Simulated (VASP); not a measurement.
Write the native input for VASP 6.6.1 that does the following.

```yaml
Task: single point
Functional: PBEsol
Potentials_or_basis: VASP PAW PBE potentials, release 64 (Si, Zr_sv)
Cutoff: 520 eV
k_mesh: 10 × 5 × 1
Occupations: gaussian, width 0.1 eV
Spin: no spin polarisation
Dipole_correction: yes
Further_INCAR_settings: LREAL = Auto; ALGO = Normal; EDIFF = 1e-07; NBANDS = 103
```

The structure of Zr4Si9 lies in POSCAR:

```
Zr4Si9
1.0
    3.6567655758      0.0000000000      0.0000000000
    0.0000000000      7.5110806268      0.0000000000
    0.0000000000      0.0000000000     29.6351096994
Si Zr
18 8
Direct
    0.2500000000      0.8826574884      0.2510322628
    0.7500000000      0.0733256026      0.2618831423
    0.2500000000      0.4029404956      0.2931193511
    0.7500000000      0.3529949882      0.3483497945
    0.2500000000      0.7061627041      0.3707396110
    0.7500000000      0.9107132974      0.3850799359
    0.2500000000      0.2909527143      0.4105631543
    0.7500000000      0.2310156965      0.4698205444
    0.2500000000      0.5994483625      0.4936330372
    0.7500000000      0.8023128465      0.5063669649
    0.2500000000      0.1707455571      0.5301794660
    0.7500000000      0.1108085166      0.5894368366
    0.2500000000      0.4910478694      0.6149200445
    0.7500000000      0.6955984061      0.6292603730
    0.2500000000      0.0487662169      0.6516502165
    0.7500000000      0.9988208399      0.7068806710
    0.2500000000      0.3284353779      0.7381168506
    0.7500000000      0.5191035303      0.7489677550
    0.7500000000      0.6884668002      0.3049016956
    0.2500000000      0.0747663408      0.3341357957
    0.7500000000      0.5648673154      0.4277926092
    0.2500000000      0.9560221200      0.4517339878
    0.7500000000      0.4457391586      0.5482660089
    0.2500000000      0.8368938683      0.5722073846
    0.7500000000      0.3269948631      0.6658641941
    0.2500000000      0.7132944215      0.6950983123
```

One way to write it, as run:

INCAR

```
SYSTEM = Zr4Si9
ALGO = Normal ; DIPOL = 0.5 0.5 0.500
EDIFF = 1E-7 ; ENCUT = 520
GGA = PS ; IDIPOL = 3
ISIF = 2 ; ISMEAR = 0
KPAR = 4 ; LASPH = .TRUE.
LCHARG = .FALSE. ; LDIPOL = .TRUE.
LREAL = Auto ; LWAVE = .FALSE.
NBANDS = 103 ; NELM = 80
PREC = Accurate ; SIGMA = 0.1
```

KPOINTS

```
k-points
0
G
  10 5 1
  0 0 0
```

Potentials or basis: VASP PAW PBE potentials, release 64 (Si, Zr_sv).

Run with:

```console
$ cat potpaw_PBE.64/Si/POTCAR potpaw_PBE.64/Zr_sv/POTCAR > POTCAR
$ mpirun -np 4 vasp_std > vasp.out
```

Results of the run:

* Largest force: 0.019 eV/Å
* Band gap on the k mesh: zero (bands 84 and 85 overlap by 0.78 eV)

Caveat: the PAW data sets were made with another functional, which shifts forces and pressure a little.

Wall time 17 min on 4 MPI ranks on Intel(R) Xeon(R) 6975P-C (Granite Rapids), on a shared host, peak memory 1.3 GiB a rank.
